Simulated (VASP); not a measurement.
A run of VASP 6.6.1:

Contents of INCAR:

```
PREC = Accurate
ENCUT = 600
EDIFF = 1E-6
ISMEAR = 0
SIGMA = 0.01
LREAL = False
LASPH = True
NELM = 120
ALGO = Normal
ISIF = 2
LWAVE = False
LCHARG = False
GGA = PS
NBANDS = 22
GGA_COMPAT = False
```

The input KPOINTS:

```
Automatic mesh
0
Gamma
  6 6 2
```

File POSCAR:

```
NaF
1.0
    3.8680668539      0.0000000000      0.0000000000
   -1.9340334270      3.3498441590      0.0000000000
    0.0000000000      0.0000000000      4.5514116987
Na F
2 2
Direct
    0.3333333333      0.6666666667      0.2500000000
    0.6666666667      0.3333333333      0.7500000000
    0.6666666667      0.3333333333      0.2500000000
    0.3333333333      0.6666666667      0.7500000000
```

Potentials or basis: VASP PAW PBE potentials, release 64 (Na_pv, F).

The run is started by

```sh
$ cat potpaw_PBE.64/Na_pv/POTCAR potpaw_PBE.64/F/POTCAR > POTCAR
$ mpirun -np 1 vasp_std > vasp.out
```

Hardware: 1 thread of Intel(R) Xeon(R) 6975P-C (Granite Rapids), on a shared host.

Task: How long does it take, and how much memory?

Result: It took 7.4 s on 1 thread of Intel(R) Xeon(R) 6975P-C (Granite Rapids), on a shared host, peak memory 0.18 GiB. Counts: scf iterations 13, k points 14.
